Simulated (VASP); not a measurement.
Set up this calculation in VASP 6.6.1, as the native input.

* Task: relaxation of cell and atoms
* Functional: PBE
* Potentials or basis: VASP PAW PBE potentials, release 64 (Mg, S, I)
* Cutoff: 600 eV
* k mesh: 6 × 6 × 2
* Occupations: gaussian, width 0.1 eV
* Spin: no spin polarisation
* Dipole correction: no
* Further INCAR settings: ALGO = Normal; EDIFF = 1e-07; IBRION = 2; EDIFFG = -0.04; NSW = 90; ISIF = 3

The structure of MgSI lies in POSCAR:

```
MgSI
1.0
    3.4297397399      0.0000000000      0.0000000000
    0.0000000000      3.4297397399      0.0000000000
    0.0000000000      0.0000000000      9.5213825001
Mg S I
1 1 1
Direct
    0.0000000000      0.0000000000      0.0000000000
    0.5000000000      0.5000000000      0.0000000000
    0.5000000000      0.5000000000      0.5000000000
```

The cell was generated, and may not be a known phase.

These files were run (other wordings do the same):

INCAR

```
PREC = Accurate
ENCUT = 600
EDIFF = 1E-7
ISMEAR = 0
SIGMA = 0.1
LREAL = F
LASPH = T
NELM = 120
ALGO = Normal
ISIF = 3
LWAVE = F
LCHARG = F
GGA = PE
IBRION = 2
NSW = 90
EDIFFG = -0.04
GGA_COMPAT = F
NELMIN = 4
```

KPOINTS

```
regular mesh
0
Gamma
  6 6 2
```

Potentials or basis: VASP PAW PBE potentials, release 64 (Mg, S, I).

Command:

```console
$ cat potpaw_PBE.64/Mg/POTCAR potpaw_PBE.64/S/POTCAR potpaw_PBE.64/I/POTCAR > POTCAR
$ mpirun -np 1 vasp_std > vasp.out
```

It gave:

- Relaxed volume: 37.86 Å³/atom
- Relaxed cell: a = 3.454 Å, b = 3.454 Å, c = 9.522 Å, α = 90.00°, β = 90.00°, γ = 90.00°
- Space group after relaxing (to 0.1 Å): P4/mmm (No. 123)
- Energy gained by relaxing: 1.4 meV/atom
- Ionic steps: 3
- Pressure after relaxing: 0.0 GPa
- Band gap on the k mesh: zero (an odd number of electrons rules out a gap without spin polarisation)

Caveat: spin-orbit coupling is left out, which moves the levels of the heavy elements; this functional lacks dispersion, which binds layers or chains, so the pressure and a relaxed spacing across them are unreliable; an odd number of electrons without spin polarisation forces a metal; a magnetic or distorted state may lie lower.

Wall time 66 s on 1 thread of Intel Xeon 8481C, on a shared host, peak memory 0.28 GiB.
